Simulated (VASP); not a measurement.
The system is Nd2Y2Cl.

```xyz
5
Lattice="3.9027 0.0000 0.0000 -1.9513 3.3798 0.0000 0.0000 0.0000 11.3705" Properties=species:S:1:pos:R:3 pbc="T T T"
Nd    0.0000    2.2532    9.5448
Nd    1.9513    1.1266    1.8256
Y     0.0000    2.2532    4.4252
Y     1.9513    1.1266    6.9452
Cl    0.0000    0.0000    0.0000
```

The cell was generated, and may not be a known phase.

```yaml
Program: VASP 6.6.1
Task: relaxation of cell and atoms
Functional: PBE
Potentials_or_basis: VASP PAW PBE potentials, release 64 (Nd_3, Y_sv, Cl), 4f in core
Cutoff: 500 eV
k_mesh: 6 × 6 × 2
Occupations: gaussian, width 0.1 eV
Spin: no spin polarisation
```

At the start: pressure 1.9 GPa; volume 30.00 Å³/atom.

Task: How do energy, volume and symmetry change on relaxing?

Result: Over 13 steps the energy falls by 85.9 meV/atom and the volume is 31.22 Å³/atom (+4.1 %); space group P-3m1 (No. 164, to 0.1 Å) before and after.

The path:
| step | energy change (eV) | largest force (eV/Å) | pressure (GPa) | volume (Å³) |
| --- | --- | --- | --- | --- |
| 1 | 0.0000 | 0.1247 | 1.93 | 149.98 |
| 2 | -0.1909 | 0.2397 | -0.34 | 157.82 |
| 3 | -0.2134 | 0.3916 | -2.56 | 167.72 |
| 4 | -0.2307 | 0.3361 | -1.77 | 163.82 |
| 5 | -0.3581 | 0.4181 | -0.81 | 159.31 |
| 6 | -0.3797 | 0.4257 | -0.24 | 156.91 |
| 7 | -0.3802 | 0.4242 | -0.15 | 156.53 |
| 8 | -0.4021 | 0.3126 | 0.13 | 155.45 |
| 9 | -0.4157 | 0.1430 | 0.62 | 153.76 |
| 10 | -0.4240 | 0.1421 | -0.27 | 157.23 |
| 11 | -0.4245 | 0.1421 | -0.11 | 156.58 |
| 12 | -0.4278 | 0.0857 | -0.09 | 156.37 |
| 13 | -0.4295 | 0.0180 | -0.05 | 156.08 |

Final structure:
```cif
data_structure
_symmetry_space_group_name_H-M 'P 1'
_symmetry_Int_Tables_number 1
_cell_length_a 3.7195
_cell_length_b 3.7195
_cell_length_c 13.0272
_cell_angle_alpha 90.000
_cell_angle_beta 90.000
_cell_angle_gamma 120.000
_cell_volume 156.08
loop_
_atom_site_label
_atom_site_type_symbol
_atom_site_fract_x
_atom_site_fract_y
_atom_site_fract_z
_atom_site_occupancy
Nd1 Nd 0.33333 0.66667 0.82753 1
Nd2 Nd 0.66667 0.33333 0.17247 1
Y1 Y 0.33333 0.66667 0.39094 1
Y2 Y 0.66667 0.33333 0.60906 1
Cl1 Cl 0.00000 0.00000 0.00000 1
```

Caveat: the run has no spin polarisation.

Cost: the PBE cell relaxation behind this (5 atoms in its input) took 6.3 min on one MPI rank of Intel Xeon 6975P-C (Granite Rapids). Launch command: `mpirun -np 1 vasp_std > vasp.out`. The host was shared, so the time is rough.
